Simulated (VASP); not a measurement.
# InP (F-43m) in VASP: single point with PBE

Aim: the single point of InP with PBE.

All numbers are computed with VASP 6.6.1; they aren't measurements. Logs are shortened: lines on timing, memory, paths and dates and some standing lists are left out, and cuts for length are marked.

## (1) The cell of the first run

The structure is cubic, space group F-43m (No. 216). The conventional cell has a = 5.960 Å, b = 5.960 Å, c = 5.960 Å, α = 90.00°, β = 90.00°, γ = 90.00°. In (site symmetry -43m) has 4 P at 2.58 Å within 3.4 Å. Within 3.4 Å of P (site symmetry -43m) lie 4 In at 2.58 Å.

## (2) Single point, PBE

File INCAR:

```
SYSTEM = InP
PREC = Accurate
ENCUT = 520
EDIFF = 1E-7
ISMEAR = 0
SIGMA = 0.02
LREAL = Auto
LASPH = .True.
NELM = 80
ALGO = Normal
ISIF = 2
LWAVE = .False.
LCHARG = .False.
GGA = PE
NBANDS = 166
```

File KPOINTS:

```
Automatic mesh
0
Gamma
  2 2 2
  0.5 0.5 0.5
```

File POSCAR:

```
InP
1.0
   -5.9597881129      5.9597881129     -5.9597881129
    5.9597881129      5.9597881129      5.9597881129
    5.9597881129     -5.9597881129     -5.9597881129
In P
16 16
Direct
    0.2500000000      0.7500000000      0.0000000000
    0.0000000000      0.0000000000      0.0000000000
    0.5000000000      0.7500000000      0.7500000000
    0.7500000000      0.2500000000      0.0000000000
    0.2500000000      0.0000000000      0.7500000000
    0.5000000000      0.5000000000      0.0000000000
    0.0000000000      0.2500000000      0.7500000000
    0.7500000000      0.7500000000      0.5000000000
    0.5000000000      0.0000000000      0.5000000000
    0.7500000000      0.5000000000      0.7500000000
    0.0000000000      0.7500000000      0.2500000000
    0.2500000000      0.2500000000      0.5000000000
    0.0000000000      0.5000000000      0.5000000000
    0.7500000000      0.0000000000      0.2500000000
    0.5000000000      0.2500000000      0.2500000000
    0.2500000000      0.5000000000      0.2500000000
    0.2500000000      0.7500000000      0.7500000000
    0.0000000000      0.0000000000      0.7500000000
    0.5000000000      0.7500000000      0.5000000000
    0.7500000000      0.2500000000      0.7500000000
    0.2500000000      0.0000000000      0.5000000000
    0.5000000000      0.5000000000      0.7500000000
    0.0000000000      0.2500000000      0.5000000000
    0.7500000000      0.7500000000      0.2500000000
    0.5000000000      0.0000000000      0.2500000000
    0.7500000000      0.5000000000      0.5000000000
    0.0000000000      0.7500000000      0.0000000000
    0.2500000000      0.2500000000      0.2500000000
    0.0000000000      0.5000000000      0.2500000000
    0.7500000000      0.0000000000      0.0000000000
    0.5000000000      0.2500000000      0.0000000000
    0.2500000000      0.5000000000      0.0000000000
```

Potentials or basis: VASP PAW PBE potentials, release 64 (In_d, P).

The run is started by

```
$ cat potpaw_PBE.64/In_d/POTCAR potpaw_PBE.64/P/POTCAR > POTCAR
$ mpirun -np 1 vasp_std > vasp.out
```

OUTCAR:

```text
SYSTEM = InP
   PREC = Accurate
   ENCUT = 520
   EDIFF = 1E-7
   ISMEAR = 0
   LREAL = Auto
   LASPH = .True.
   NELM = 80
   ISIF = 2
   GGA = PE

 ion  position               nearest neighbor table
   1  0.250  0.750  0.000-  17 2.58  25 2.58  27 2.58  32 2.58
   2  0.000  0.000  0.000-  18 2.58  27 2.58  28 2.58  30 2.58
   3  0.500  0.750  0.750-  17 2.58  19 2.58  22 2.58  30 2.58
   4  0.750  0.250  0.000-  20 2.58  29 2.58  30 2.58  31 2.58
   5  0.250  0.000  0.750-  17 2.58  18 2.58  21 2.58  31 2.58
   6  0.500  0.500  0.000-  22 2.58  24 2.58  31 2.58  32 2.58
[... 24 lines left out ...]
  31  0.500  0.250  0.000-   4 2.58   5 2.58   6 2.58  15 2.58
  32  0.250  0.500  0.000-   1 2.58   6 2.58   7 2.58  16 2.58

  LATTYP: Found a body centered cubic cell.
 ALAT       =    11.9195762258

  Lattice vectors:

 A1 = (  -5.9597881129,   5.9597881129,  -5.9597881129)
 A2 = (   5.9597881129,   5.9597881129,   5.9597881129)
 A3 = (   5.9597881129,  -5.9597881129,  -5.9597881129)

Analysis of symmetry for initial positions (statically):
=====================================================================
 Subroutine PRICEL returns following result:

  LATTYP: Found a face centered cubic cell.
 ALAT       =     5.9597881129

  Lattice vectors:

 A1 = (   2.9798940565,   0.0000000000,   2.9798940565)
 A2 = (   0.0000000000,  -2.9798940565,   2.9798940565)
 A3 = (   2.9798940565,  -2.9798940565,   0.0000000000)

  16 primitive cells build up your supercell.

 Routine SETGRP: Setting up the symmetry group for a
 body centered cubic supercell.

 Subroutine GETGRP returns: Found 24 space group operations
 (whereof 24 operations were pure point group operations)
 out of a pool of 48 trial point group operations.

The static configuration has the point symmetry T_d .

Analysis of symmetry for dynamics (positions and initial velocities):
=====================================================================
 Subroutine PRICEL returns following result:

  LATTYP: Found a face centered cubic cell.
 ALAT       =     5.9597881129

  Lattice vectors:

 A1 = (   2.9798940565,   0.0000000000,   2.9798940565)
 A2 = (   0.0000000000,  -2.9798940565,   2.9798940565)
 A3 = (   2.9798940565,  -2.9798940565,   0.0000000000)

  16 primitive cells build up your supercell.

 Routine SETGRP: Setting up the symmetry group for a
 body centered cubic supercell.

 Subroutine GETGRP returns: Found 24 space group operations
 (whereof 24 operations were pure point group operations)
 out of a pool of 48 trial point group operations.

The dynamic configuration has the point symmetry T_d .

 Subroutine INISYM returns: Found 24 space group operations
 (whereof 24 operations are pure point group operations),
 and found    16 'primitive' translations

----------------------------------------------------------------------------------------

                                     Primitive cell

  volume of cell :      52.9215

  direct lattice vectors                    reciprocal lattice vectors
     2.979894056  0.000000000  2.979894056     0.167791200  0.167791200  0.167791200
     0.000000000 -2.979894056  2.979894056    -0.167791200 -0.167791200  0.167791200
     2.979894056 -2.979894056  0.000000000     0.167791200 -0.167791200 -0.167791200

  length of vectors
     4.214206589  4.214206589  4.214206589     0.290622884  0.290622884  0.290622884

  position of ions in fractional coordinates (direct lattice)
     1.000000000  0.000000000  0.000000000
     0.250000000  0.250000000  0.250000000

  ion indices of the primitive-cell ions
   primitive index   ion index
                 1           1
                 2          17

----------------------------------------------------------------------------------------

 KPOINTS: Automatic mesh

Automatic generation of k-mesh.
 Grid dimensions read from file:
 generate k-points for:    2    2    2

 Generating k-lattice:

  Cartesian coordinates                     Fractional coordinates (reciprocal lattice)
     0.000000000  0.041947800 -0.041947800     0.500000000  0.000000000  0.000000000
     0.041947800  0.041947800  0.000000000     0.000000000  0.500000000  0.000000000
     0.041947800  0.000000000 -0.041947800     0.000000000  0.000000000  0.500000000

  Length of vectors
     0.059323148  0.059323148  0.059323148

  Shift w.r.t. Gamma in fractional coordinates (k-lattice)
     0.500000000  0.500000000  0.500000000

 Subroutine IBZKPT returns following result:
 ===========================================

 Found      2 irreducible k-points:

 Following reciprocal coordinates:
            Coordinates               Weight
  0.250000  0.250000  0.250000      2.000000
 -0.250000  0.250000  0.250000      6.000000
   k-points           NKPTS =      2   k-points in BZ     NKDIM =      2   number of bands    NBANDS=    166
   number of dos      NEDOS =    301   number of ions     NIONS =     32
   total plane-waves  NPLWV = 512000
   dimension x,y,z NGX =    80 NGY =   80 NGZ =   80
   dimension x,y,z NGXF=   160 NGYF=  160 NGZF=  160
   ions per type =              16  16
   NGX,Y,Z   is equivalent  to a cutoff of  12.88, 12.88, 12.88 a.u.
   NGXF,Y,Z  is equivalent  to a cutoff of  25.77, 25.77, 25.77 a.u.
 SYSTEM =  InP
   PREC   = accura    normal or accurate (medium, high low for compatibility)
   ISTART =      0    job   : 0-new  1-cont  2-samecut
   ICHARG =      2    charge: 1-file 2-atom 10-const
   ISPIN  =      1    spin polarized calculation?
   LNONCOLLINEAR =      F non collinear calculations
   LSORBIT =      F    spin-orbit coupling
   LASPH  =      T    aspherical Exc in radial PAW
   ENCUT  =  520.0 eV  38.22 Ry    6.18 a.u.  19.19 19.19 19.19*2*pi/ulx,y,z
   NELM   =     80;   NELMIN=  2; NELMDL= -5     # of ELM steps
   EDIFF  = 0.1E-06   stopping-criterion for ELM
   LREAL  =      T    real-space projection
   EDIFFG = 0.1E-05   stopping-criterion for IOM
   NSW    =      0    number of steps for IOM
   IBRION =     -1    ionic relax: 0-MD 1-quasi-New 2-CG
   NFREE  =      0    steps in history (QN), initial steepest desc. (CG)
   ISIF   =      2    stress and relaxation
   ISYM   =      2    0-nonsym 1-usesym 2-fastsym
   POTIM  = 0.5000    time-step for ionic-motion
   TEBEG  =    0.0;   TEEND  =   0.0 temperature during run
   PSTRESS=    0.0 pullay stress
   NELECT =     288.0000    total number of electrons
   NUPDOWN=      -1.0000    fix difference up-down
   EMIN   =  10.00;   EMAX   =-10.00  energy-range for DOS
   EFERMI =   0.00;   METHOD = LEGACY
   ISMEAR =     0;   SIGMA  =   0.02  broadening in eV -4-tet -1-fermi 0-gaus
   EFERMI_NEDOS =   21; number of points for ismear=-14 and -15
   IALGO  =     38    algorithm
   IMIX   =      4    mixing-type and parameters
     AMIX     =   0.40;   BMIX     =  1.00
     AMIX_MAG =   1.60;   BMIX_MAG =  1.00
  volume/ion in A,a.u.               =      26.46       178.57
  Fermi-wavevector in a.u.,A,eV,Ry     =   1.142760  2.159502 17.767839  1.305899
  Thomas-Fermi vector in A             =   2.279457
   LORBIT       =      0    0 simple, 1 ext, 2 COOP (PROOUT), +10 PAW based schemes
   GGA     = PE    functional components
   LHFCALC =     F    Hartree Fock is set to
   AEXX    =    0.0000 exact exchange contribution
   IVDW    =     0    specifies the selected vdW correction
   LEPSILON=     F    determine dielectric tensor
   LRPA    =     F    only Hartree local field effects (RPA)
 non-spin polarized calculation
 Gauss-broadening in eV      SIGMA  =   0.02
  energy-cutoff  :      520.00
  volume of cell :      846.74
 maximum number of plane-waves:     22768
 NGX is ok and might be reduce to    80
   NGX = 39   NGY = 39   NGZ = 39

 number of electron     288.0000031 magnetization

 Free energy of the ion-electron system (eV)
  ---------------------------------------------------
  ext. energy  EPLUGINS =         0.00000000
  ---------------------------------------------------
  free energy    TOTEN  =      -134.57236225 eV

  energy without entropy =     -134.57236225  energy(sigma->0) =     -134.57236225

 E-fermi :   4.3014     XC(G=0):  -9.0618

 val. band max:        4.1836496004   @ k =  -0.2500   0.2500   0.2500
 cond. band min:       6.3060923979   @ k =   0.2500   0.2500   0.2500
 fundamental gap:      2.1224427975
 Fermi energy:         4.3014308516

 k-point     1 :       0.2500    0.2500    0.2500
  band No.  band energies     occupation
      1      -9.5570      2.00000
      2      -9.5570      2.00000
      3      -9.5570      2.00000
      4      -9.5570      2.00000
      5      -9.5570      2.00000
      6      -9.5570      2.00000
[... 148 lines left out ...]
    155       7.1937      0.00000
    156       7.1937      0.00000

 k-point     2 :      -0.2500    0.2500    0.2500
  band No.  band energies     occupation
      1      -9.5811      2.00000
      2      -9.5811      2.00000
      3      -9.5746      2.00000
      4      -9.5548      2.00000
      5      -9.5548      2.00000
      6      -9.5548      2.00000
[... 148 lines left out ...]
    155       7.6598      0.00000
    156       7.6598      0.00000
 [bands above 156 left out]

------------------------ aborting loop because EDIFF is reached ----------------------------------------

  FORCE on cell =-STRESS in cart. coord.  units (eV):
  Direction    XX          YY          ZZ          XY          YZ          ZX
  --------------------------------------------------------------------------------------
  -------------------------------------------------------------------------------------
  Total        0.2471793      0.2471793      0.2471793     -0.0000000      0.0000000      0.0000000
  in kB        0.4677030      0.4677030      0.4677030     -0.0000000      0.0000000      0.0000000
  external PRESSURE =       0.4677030 kB  Pullay stress =       0.0000000 kB

 VOLUME and BASIS-vectors are now :
 -----------------------------------------------------------------------------
  energy-cutoff  :      520.00
  volume of cell :      846.74
      direct lattice vectors                 reciprocal lattice vectors
    -5.959788113  5.959788113 -5.959788113     0.000000000  0.083895600 -0.083895600
     5.959788113  5.959788113  5.959788113     0.083895600  0.083895600  0.000000000
     5.959788113 -5.959788113 -5.959788113     0.083895600  0.000000000 -0.083895600

 POSITION                                       TOTAL-FORCE (eV/Angst)
 -----------------------------------------------------------------------------------
      2.97989      5.95979      2.97989        -0.000000     -0.000000      0.000000
      0.00000      0.00000      0.00000        -0.000000      0.000000      0.000000
      5.95979      2.97989     -2.97989        -0.000000      0.000000      0.000000
     -2.97989      5.95979     -2.97989        -0.000000      0.000000      0.000000
      2.97989     -2.97989     -5.95979        -0.000000      0.000000      0.000000
      0.00000      5.95979      0.00000         0.000000      0.000000      0.000000
[... 24 lines left out ...]
     -1.48995      4.46984     -1.48995        -0.000000     -0.000000     -0.000000
      1.48995      4.46984      1.48995         0.000000     -0.000000     -0.000000
 -----------------------------------------------------------------------------------
    total drift:                                0.000032      0.000033     -0.000032

  FREE ENERGIE OF THE ION-ELECTRON SYSTEM (eV)
  ---------------------------------------------------
  free  energy   TOTEN  =      -134.5723622514 eV

  energy  without entropy=     -134.5723622514  energy(sigma->0) =     -134.57236225
```

Run time: 27 min. Hardware: 1 thread of AMD EPYC, shared host; peak memory 1 GiB.

Results:

```yaml
Free_energy: -134.5724 eV
Pressure: 0.0 GPa
Band_gap_on_the_k_mesh: 2.12 eV
```

Caveat: spin-orbit coupling is left out, which moves the levels of the heavy elements; a shifted mesh leaves out Γ, where band edges can lie. A k mesh can miss the band edges.
